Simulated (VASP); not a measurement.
## AlPt: single point with PBE

AlPt:

```xyz
2
Lattice="0.0000 2.4853 2.4853 2.4853 0.0000 2.4853 2.4853 2.4853 0.0000" Properties=species:S:1:pos:R:3 pbc="T T T"
Al    2.4853    2.4853    2.4853
Pt    0.0000    0.0000    0.0000
```

The cell was generated, and may not be a known phase.

| Property | Result |
| --- | --- |
| Program | VASP 6.6.1 |
| Task | single point |
| Functional | PBE |
| Potentials or basis | VASP PAW PBE potentials, release 64 (Al, Pt) |
| Cutoff | 500 eV |
| k mesh | 6 × 6 × 6 |
| Occupations | gaussian, width 0.1 eV |
| Spin | no spin polarisation |
| Dipole correction | no |
| Further INCAR settings | ALGO = Normal; EDIFF = 1e-06; NBANDS = 14 |

```
Pressure               : 16.3 GPa
Band gap on the k mesh : zero (an odd number of electrons rules out a gap without spin polarisation)
```

Levels at points of the mesh, in eV from the Fermi level:
| k point | band 3 | band 4 | band 5 | band 6 | band 7 | band 8 | band 9 | band 10 |
| --- | --- | --- | --- | --- | --- | --- | --- | --- |
| (0.00, 0.00, 0.00) | -3.76 | -3.76 | -3.61 | -3.61 | 6.02 | 6.02 | 6.02 | 9.90 |
| (0.50, 0.00, 0.00) | -4.51 | -4.51 | -2.30 | -2.30 | -1.08 | 6.99 | 6.99 | 7.08 |
| (0.50, 0.50, 0.00) | -3.21 | -2.94 | -1.91 | -1.91 | -0.66 | 1.65 | 1.65 | 7.10 |

It took 17 s on 1 thread of Intel Xeon 8259CL, on a shared host, peak memory 0.15 GiB.

Caveat: the k points lie up to 0.36 Å⁻¹ apart, too coarse for converged energies and pressures of a metal; spin-orbit coupling is left out, which moves the levels of the heavy elements.
